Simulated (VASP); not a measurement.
Set up this calculation in VASP 6.6.1, as the native input.

```yaml
Task: single point
Functional: LDA
Potentials_or_basis: VASP PAW LDA potentials, release 64 (Si, C)
Cutoff: 600 eV
k_mesh: 9 × 9 × 4
Occupations: gaussian, width 0.1 eV
Spin: no spin polarisation
Dipole_correction: no
Further_INCAR_settings: ALGO = Normal; EDIFF = 1e-06; NBANDS = 16
```

The structure of SiC lies in POSCAR:

```
SiC
1.0
    3.0567655248      0.0000000000      0.0000000000
   -1.5283827624      2.6472365979      0.0000000000
    0.0000000000      0.0000000000      5.0152012568
Si C
2 2
Direct
    0.3333333333      0.6666666667      0.0045614748
    0.6666666667      0.3333333333      0.5045614748
    0.3333333333      0.6666666667      0.3804385252
    0.6666666667      0.3333333333      0.8804385252
```

The input as run:

INCAR

```
PREC = Accurate
ENCUT = 600
EDIFF = 1E-6
ISMEAR = 0
SIGMA = 0.1
LREAL = False
LASPH = True
NELM = 120
ALGO = Normal
ISIF = 2
LWAVE = False
LCHARG = False
GGA = CA
NBANDS = 16
GGA_COMPAT = False
```

KPOINTS

```
regular mesh
0
Gamma
  9 9 4
```

Potentials or basis: VASP PAW LDA potentials, release 64 (Si, C).

The run is started by

```bash
$ cat potpaw_LDA.64/Si/POTCAR potpaw_LDA.64/C/POTCAR > POTCAR
$ mpirun -np 1 vasp_std > vasp.out
```

It gave:

The pressure is 0.2 GPa. The band gap on the k mesh is 2.12 eV (least direct gap 3.94 eV).

It took 24 s on 1 thread of Intel(R) Xeon(R) Processor (Emerald Rapids) (shared host), peak memory 0.15 GiB.
